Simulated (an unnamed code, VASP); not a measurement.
# Ta2N in VASP and in the unnamed code

Contents of INCAR:

```
SYSTEM = Ta2N
PREC = Accurate
ENCUT = 700
EDIFF = 1E-6
ISMEAR = 0
SIGMA = 0.15
LREAL = .False.
LASPH = .True.
NELM = 120
ALGO = Normal
ISIF = 2
LWAVE = .False.
LCHARG = .False.
NBANDS = 22
GGA_COMPAT = .False.
```

Contents of KPOINTS:

```
Automatic mesh
0
Gamma
  18 18 10
  0 0 0
```

POSCAR

```
Ta2N
1.0
    3.0343804656      0.0000000000      0.0000000000
   -1.5171902328      2.6278505679      0.0000000000
    0.0000000000      0.0000000000      4.7442289782
Ta N
2 1
Direct
    0.6666666667      0.3333333333      0.7466885012
    0.3333333333      0.6666666667      0.2533114988
    0.0000000000      0.0000000000      0.0000000000
```

Input for the unnamed code:

```yaml
crystal:
  lattice:
    - [3.0343804656, 0.0, 0.0]
    - [-1.5171902328, 2.6278505679, 0.0]
    - [0.0, 0.0, 4.7442289782]
  atoms:
    - { symbol: Ta, position: [0.6666666667, 0.3333333333, 0.7466885012] }
    - { symbol: Ta, position: [0.3333333333, 0.6666666667, 0.2533114988] }
    - { symbol: "N", position: [0.0, 0.0, 0.0] }
basis:
  ecutwfc: 520.0
kpoints:
  mp_grid: { grid: [18, 18, 10] }
hamiltonian:
  xc: lda
  pseudopotentials: { kind: paw, paw: { folder: soft_1 } }
scf:
  occupations: { method: gaussian, width: 0.15 }
output:
  forces: true
  stress: true
  eigenvalues: true
  write_density: true
  write_potential: true
  elf: true
  volumetric_format: npy
```

Alike in both runs: task single point; functional LDA; k mesh 18 × 18 × 10; occupations gaussian, width 0.15 eV; no spin polarisation.

|  | VASP | unnamed code |
| --- | --- | --- |
| version | VASP 6.6.1 | unnamed code |
| potentials or method | VASP PAW LDA potentials, release 64 (Ta_sv_GW, N) | scalar-relativistic, plane waves, PAW |
| plane-wave cutoff (eV) | 700 | 520 |
| valence electrons in the cell | 31 | 31 |

```csv
,VASP,unnamed code,unnamed code less VASP
gap on the k mesh at the Fermi level (eV),none,none,-
pressure (GPa),10.2,9.1,-1.03
"traceless stress, the component that is largest in VASP (GPa)",-0.09,0.05,+0.143
rms of the force components (eV/Å),0.124,0.103,-0.0209
```

The unnamed code warns that its potentials were made for another functional, while VASP's fit it. LDA's correlation is that of Perdew and Zunger in VASP and of Perdew and Wang (1992) in the unnamed code. Atom by atom the forces differ by 0.021 eV/Å (rms over components). A gap of «none» marks a metal or a gap that the smearing closes.

Neither program's run includes spin-orbit coupling.

Cost of the runs:

- unnamed code: 18 s of wall time on 2 threads of an Arm Neoverse N1, started by `dft run input.yaml --threads 2 --pin off --max-ram 4096MiB --backend cpu --events-out ev --progress --plain --runs-dir out`.

Each time is that of a single run on a shared host, so it is rough. A run may also have computed things that aren't shown. The unnamed code was a development build. These times show the scale of the cost.
